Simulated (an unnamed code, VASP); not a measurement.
This is a calculation of P for VASP 6.6.1.

File INCAR:

```
SYSTEM = P
PREC     = Accurate       ! precision mode
ENCUT    = 520            ! plane-wave cutoff, eV
EDIFF    = 1E-6           ! SCF threshold, eV
ISMEAR   = -1             ! smearing method
SIGMA    = 0.05           ! smearing width, eV
LREAL    = .False.        ! projectors in reciprocal space
LASPH    = .True.         ! aspherical terms in the spheres
NELM     = 60             ! most SCF steps
ALGO     = Normal         ! electronic algorithm
ISIF     = 2              ! what is computed and relaxed
LWAVE    = .False.        ! write WAVECAR
LCHARG   = .True.         ! write CHGCAR
GGA      = CA             ! functional
LELF     = .True.         ! ELF
LVHAR    = .True.       
NBANDS   = 18             ! bands
```

The input KPOINTS:

```
regular mesh
0
Gamma
  8 1 6
  0 0 0
```

The input POSCAR:

```
P
1.0
    3.3481308887      0.0000000000      0.0000000000
    0.0000000000     35.5406757490      0.0000000000
    0.0000000000      0.0000000000      4.7229329649
P
4
Direct
    0.5000000000      0.9702614300      0.9078492800
    0.5000000000      0.0297385700      0.0921507200
    0.0000000000      0.0297385700      0.4078492800
    0.0000000000      0.9702614300      0.5921507200
```

Potentials or basis: VASP PAW LDA potentials, release 64 (P).

Launch:

```bash
$ cat potpaw_LDA.64/P/POTCAR > POTCAR
$ mpirun -np 1 vasp_std > vasp.out
```

Task: Set up the same calculation for the unnamed code. Potentials there: all-electron LAPW, scalar-relativistic.

Result: As run (the cutoff follows the program's own potentials):

Contents of input.yaml:

```yaml
crystal:
  lattice:
    - [3.3481308887, 0.0, 0.0]
    - [0.0, 35.540675749, 0.0]
    - [0.0, 0.0, 4.7229329649]
  atoms:
    - { symbol: P, position: [0.5, 0.97026143, 0.90784928] }
    - { symbol: P, position: [0.5, 0.02973857, 0.09215072] }
    - { symbol: P, position: [0.0, 0.02973857, 0.40784928] }
    - { symbol: P, position: [0.0, 0.97026143, 0.59215072] }
kpoints:
  mp_grid: { grid: [8, 1, 6] }
scf:
  occupations: { method: fermi_dirac, width: 0.05 }
hamiltonian:
  xc: lda
  pseudopotentials: { kind: all_electron, lapw: { basis_error: 0.002 } }
output:
  forces: true
  stress: true
  eigenvalues: true
```

Potentials or basis: all-electron LAPW, scalar-relativistic.

Launch:

```bash
$ dft run input.yaml --threads 2 --pin off --max-ram 8192MiB --backend cpu --events-out ev --progress --plain --runs-dir out
```

Both were run:

|  | VASP | unnamed code | unnamed code less VASP |
| --- | --- | --- | --- |
| gap on the k mesh at the Fermi level (eV) | 0.89 | 0.88 | -0.008 |
| least direct gap on the mesh (eV) | 0.89 | 0.88 | -0.008 |
| rms of the force components (eV/Å) | 0.252 | 0.234 | -0.0184 |

LDA's correlation is that of Perdew and Zunger in VASP and of Perdew and Wang (1992) in the unnamed code. Atom by atom the forces differ by 0.022 eV/Å (rms over components). The unnamed code ran all-electron here, and VASP with PAW potentials.

Cost of the runs:

- unnamed code: 23 s of wall time on 2 threads of an Arm Neoverse V2, started by `dft run input.yaml --threads 2 --pin off --max-ram 8192MiB --backend cpu --events-out ev --progress --plain --runs-dir out`.

Each time is that of a single run on a shared host, so it is rough. A time includes anything else that the run computed. The unnamed code was a development build. These times show the scale of the cost.
